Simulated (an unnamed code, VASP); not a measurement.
## One calculation of BiAs, two programs

```
Bi As
1.0
     0.00000    2.80779    2.80779
     2.80779    0.00000    2.80779
     2.80779    2.80779    0.00000
Bi As
1 1
Direct
  0.00000 0.00000 0.00000
  0.50000 0.50000 0.50000
```

Alike in both runs: task relaxation of cell and atoms; functional PBE; k mesh 13 × 13 × 13; occupations fermi-dirac, width 0.05 eV; no spin polarisation.

|  | VASP | unnamed code |
| --- | --- | --- |
| version | VASP 6.6.1 | unnamed code |
| potentials or method | VASP PAW PBE potentials, release 64 (Bi_d, As) | PAW with the unnamed code's default frozen-core files, scalar-relativistic |
| plane-wave cutoff (eV) | 600 | 420 |
| valence electrons in the cell | 20 | 30 |

```tsv
	VASP	unnamed code	unnamed code less VASP
relaxed volume (Å³/atom)	27.45	27.45	0.000
relaxed cell length with the largest relative difference (Å)	4.266	4.266	0.0000
```

VASP's potentials hold 20 valence electrons a cell and the unnamed code's 30, so a difference there can come from the potentials and not from the codes.

Spin-orbit coupling is off throughout. Noted on VASP's run: the volume moved by over 15 %.

Time and hardware:

|  | VASP | unnamed code |
| --- | --- | --- |
| wall time | not given | 35 s |
| run on | 1 core | 1 thread |
| processor | Intel Xeon 6975P-C | Arm Neoverse V1 |
| launch command | `mpirun -np 1 vasp_std > vasp.out` | `dft run input.yaml --threads 1 --pin off --max-ram 2048MiB --backend cpu --events-out ev --progress --plain --runs-dir out` |

Each run was timed once on a shared host, so it is rough. The unnamed code's time covers its whole relaxation, of 8 steps. The unnamed code was a development build.
